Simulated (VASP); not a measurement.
Write the native input for VASP 6.6.1 that does the following.

```yaml
Task: single point
Functional: PBE
Potentials_or_basis: VASP PAW PBE potentials, release 64 (Te, Pb_d, S)
Cutoff: 500 eV
k_mesh: 2 × 2 × 3
Occupations: gaussian, width 0.15 eV
Spin: no spin polarisation
Dipole_correction: no
Further_INCAR_settings: ALGO = Normal; EDIFF = 1e-06; NBANDS = 31
```

The structure of TePbS4 lies in POSCAR:

```
TePbS4
1.0
    2.6873365986     -5.0738166728      0.0000000000
    2.6873365986      5.0738166728      0.0000000000
    0.0000000000      0.0000000000      4.6608235989
Te Pb S
1 1 4
Direct
    0.5000000000      0.5000000000      0.5000000000
    0.0000000000      0.0000000000      0.0000000000
    0.6600684499      0.3399315501      0.0000000000
    0.3399315501      0.6600684499      0.0000000000
    0.5000000000      0.0000000000      0.5000000000
    0.0000000000      0.5000000000      0.5000000000
```

The cell was generated, and may not be a known phase.

The input as run:

INCAR

```
SYSTEM = TePbS4
  PREC = Accurate
  ENCUT = 500
  EDIFF = 1E-6
  ISMEAR = 0
  SIGMA = 0.15
  LREAL = .FALSE.
  LASPH = .TRUE.
  NELM = 120
  ALGO = Normal
  ISIF = 2
  LWAVE = .FALSE.
  LCHARG = .TRUE.
  GGA = PE
  LELF = .TRUE.
  LVHAR = .TRUE.
  NBANDS = 31
  GGA_COMPAT = .FALSE.
```

KPOINTS

```
Automatic mesh
0
G
  2 2 3
  0 0 0
```

Potentials or basis: VASP PAW PBE potentials, release 64 (Te, Pb_d, S).

The run is started by

```console
$ cat potpaw_PBE.64/Te/POTCAR potpaw_PBE.64/Pb_d/POTCAR potpaw_PBE.64/S/POTCAR > POTCAR
$ mpirun -np 1 vasp_std > vasp.out
```

Results of the run:

```
Pressure               : -0.1 GPa
Largest force          : 0.056 eV/Å
Band gap on the k mesh : zero (bands 22 and 23 overlap by 0.90 eV)
```

Caveat: the k points lie up to 0.66 Å⁻¹ apart, too coarse for converged energies and pressures of a metal; spin-orbit coupling is left out, which moves the levels of the heavy elements.

It took 29 s on 1 thread of Intel Xeon 8481C (shared host), peak memory 0.25 GiB.
